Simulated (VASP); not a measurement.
Input of a VASP 6.6.1 run:

Contents of POSCAR:

```
InCo2Cl6
1.0
    0.0000000000      5.0867430000      5.0867430000
    5.0867430000      0.0000000000      5.0867430000
    5.0867430000      5.0867430000      0.0000000000
Co In Cl
2 1 6
Direct
    0.2500000000      0.2500000000      0.2500000000
    0.7500000000      0.7500000000      0.7500000000
    0.5000000000      0.5000000000      0.5000000000
    0.2894000000      0.7106000000      0.2894000000
    0.2894000000      0.7106000000      0.7106000000
    0.7106000000      0.2894000000      0.7106000000
    0.7106000000      0.2894000000      0.2894000000
    0.2894000000      0.2894000000      0.7106000000
    0.7106000000      0.7106000000      0.2894000000
```

Contents of INCAR.step1:

```
ALGO     = Normal         # electronic algorithm
EDIFF    = 1E-4           # SCF threshold, eV
ENCUT    = 520            # plane-wave cutoff, eV
GGA      = PE             # functional
ISMEAR   = -1             # smearing method
LASPH    = T              # aspherical terms in the spheres
LCHARG   = F              # write CHGCAR
LREAL    = F              # projectors in reciprocal space
LWAVE    = T              # write WAVECAR
NBANDS   = 46             # bands
NELM     = 100            # most SCF steps
PREC     = Accurate       # precision mode
SIGMA    = 0.1            # smearing width, eV
```

File INCAR.step2:

```
ALGO     = Normal         # electronic algorithm
EDIFF    = 1E-7           # SCF threshold, eV
ENCUT    = 520            # plane-wave cutoff, eV
ISIF     = 2              # what is computed and relaxed
ISMEAR   = -1             # smearing method
ISTART   = 1            
LASPH    = T              # aspherical terms in the spheres
LCHARG   = T              # write CHGCAR
LELF     = T              # ELF
LMIXTAU  = T            
LREAL    = F              # projectors in reciprocal space
LVHAR    = T            
LWAVE    = F              # write WAVECAR
METAGGA  = R2SCAN         # meta-GGA
NBANDS   = 46             # bands
NELM     = 100            # most SCF steps
PREC     = Accurate       # precision mode
SIGMA    = 0.1            # smearing width, eV
```

File KPOINTS:

```
k-points
0
Gamma
  3 3 3
```

Potentials or basis: VASP PAW PBE potentials, release 64 (Co, In_d, Cl).

The run is started by

```bash
$ cat potpaw_PBE.64/Co/POTCAR potpaw_PBE.64/In_d/POTCAR potpaw_PBE.64/Cl/POTCAR > POTCAR
$ cp INCAR.step1 INCAR
$ mpirun -np 1 vasp_std > vasp.out
$ cp INCAR.step2 INCAR
$ mpirun -np 1 vasp_std > vasp.out
```

What does it give for the band gap on the k mesh?

Zero (an odd number of electrons rules out a gap without spin polarisation).

What does it give for the pressure?

15.3 GPa.

Predict the largest force.

7.933 eV/Å.

Forces in eV/Å, atoms in the order of the input:
```
Co   0.000  0.000  0.000
Co   0.000  0.000  0.000
In   0.000  0.000  0.000
Cl   0.000 -7.933  0.000
Cl   7.933  0.000  0.000
Cl   0.000  7.933  0.000
Cl  -7.933  0.000  0.000
Cl   0.000  0.000 -7.933
Cl   0.000  0.000  7.933
```

Caveat: the cell stands under pressure; the PAW data sets were made with another functional, which shifts forces and pressure a little; spin-orbit coupling is left out, which moves the levels of the heavy elements; an odd number of electrons without spin polarisation forces a metal; a magnetic or distorted state may lie lower; the run has no spin polarisation; semilocal functionals often make such compounds metallic where correlation or magnetic order opens a gap, which also shifts bond lengths. With open d or f shells a metallic result of r2SCAN can be an artefact of self-interaction; +U or a hybrid may open a gap.

Run time: the r2SCAN single point behind this (9 atoms in its input) took 19 min of wall time on one MPI rank of Intel Xeon Platinum 8175M (Skylake/Cascade Lake). The host was shared with other jobs, which can slow a run.
